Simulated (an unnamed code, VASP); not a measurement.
**One calculation of ZrTi3C4, two programs**

The input INCAR:

```
SYSTEM = ZrTi3C4
  PREC = Accurate
  ENCUT = 600
  EDIFF = 1E-6
  ISMEAR = 0
  SIGMA = 0.1
  LREAL = .False.
  LASPH = .True.
  NELM = 100
  ALGO = Normal
  ISIF = 3
  LWAVE = .False.
  LCHARG = .False.
  GGA = PE
  IBRION = 2
  NSW = 90
  EDIFFG = -0.04
```

The input KPOINTS:

```
regular mesh
0
Gamma
  6 6 6
  0 0 0
```

File POSCAR:

```
ZrTi3C4
1.0
   -2.4027072700      2.4027072700      4.8054145400
    2.4027072700     -2.4027072700      4.8054145400
    2.4027072700      2.4027072700     -4.8054145400
Zr Ti C
1 3 4
Direct
    0.5000000000      0.5000000000      0.0000000000
    0.0000000000      0.0000000000      0.0000000000
    0.7500000000      0.2500000000      0.5000000000
    0.2500000000      0.7500000000      0.5000000000
    0.2500000000      0.2500000000      0.0000000000
    0.0000000000      0.5000000000      0.5000000000
    0.7500000000      0.7500000000      0.0000000000
    0.5000000000      0.0000000000      0.5000000000
```

Input for the unnamed code:

```yaml
crystal:
  lattice:
    - [-2.40270727, 2.40270727, 4.80541454]
    - [2.40270727, -2.40270727, 4.80541454]
    - [2.40270727, 2.40270727, -4.80541454]
  atoms:
    - { symbol: Zr, position: [0.5, 0.5, 0.0] }
    - { symbol: Ti, position: [0.0, 0.0, 0.0] }
    - { symbol: Ti, position: [0.75, 0.25, 0.5] }
    - { symbol: Ti, position: [0.25, 0.75, 0.5] }
    - { symbol: C, position: [0.25, 0.25, 0.0] }
    - { symbol: C, position: [0.0, 0.5, 0.5] }
    - { symbol: C, position: [0.75, 0.75, 0.0] }
    - { symbol: C, position: [0.5, 0.0, 0.5] }
basis:
  ecutwfc: 420
kpoints:
  mp_grid: { grid: [6, 6, 6] }
hamiltonian:
  xc: pbe
scf:
  occupations: { method: gaussian, width: 0.1 }
  lower_state_search: "off"
output:
  forces: true
  stress: true
  eigenvalues: true
relax:
  adjacent_minimum: "off"
  f_tol: 0.04
  max_steps: 70
  cell: { stress_tol: 0.4 }
```

Alike in both runs: task relaxation of cell and atoms; functional PBE; k mesh 6 × 6 × 6; occupations gaussian, width 0.1 eV; no spin polarisation.

```csv
,VASP,unnamed code
version,VASP 6.6.1,unnamed code
potentials or method,"VASP PAW PBE potentials, release 64 (Zr_sv, Ti_sv, C), cutoff 600 eV","scalar-relativistic, plane waves, PAW"
valence electrons in the cell,64,64
```

|  | VASP | unnamed code | unnamed code less VASP |
| --- | --- | --- | --- |
| gap on the k mesh at the Fermi level, each at its own relaxed structure (eV) | none | none | - |
| relaxed volume (Å³/atom) | 10.97 | 10.96 | -0.004 |
| relaxed cell length with the largest relative difference (Å) | 5.436 | 5.433 | -0.0030 |

A gap of «none» marks a metal or a gap that the smearing closes.

Noted on VASP's run: the volume moved by over 15 %.

Cost of the runs:

|  | unnamed code | VASP |
| --- | --- | --- |
| wall time | 36 s | not given |
| run on | 1 thread | 1 core |
| processor | Intel Xeon Platinum 8488C (Sapphire Rapids) | Intel Xeon Platinum 8488C (Sapphire Rapids) |
| launch command | `dft run input.yaml --threads 1 --pin off --max-ram 2560MiB --backend cpu --events-out ev --progress --plain --runs-dir out` | `mpirun -np 1 vasp_std > vasp.out` |

Each time is that of a single run on a host shared with other jobs, which can slow it. The unnamed code's time covers its whole relaxation, of 6 steps. The unnamed code was a development build.
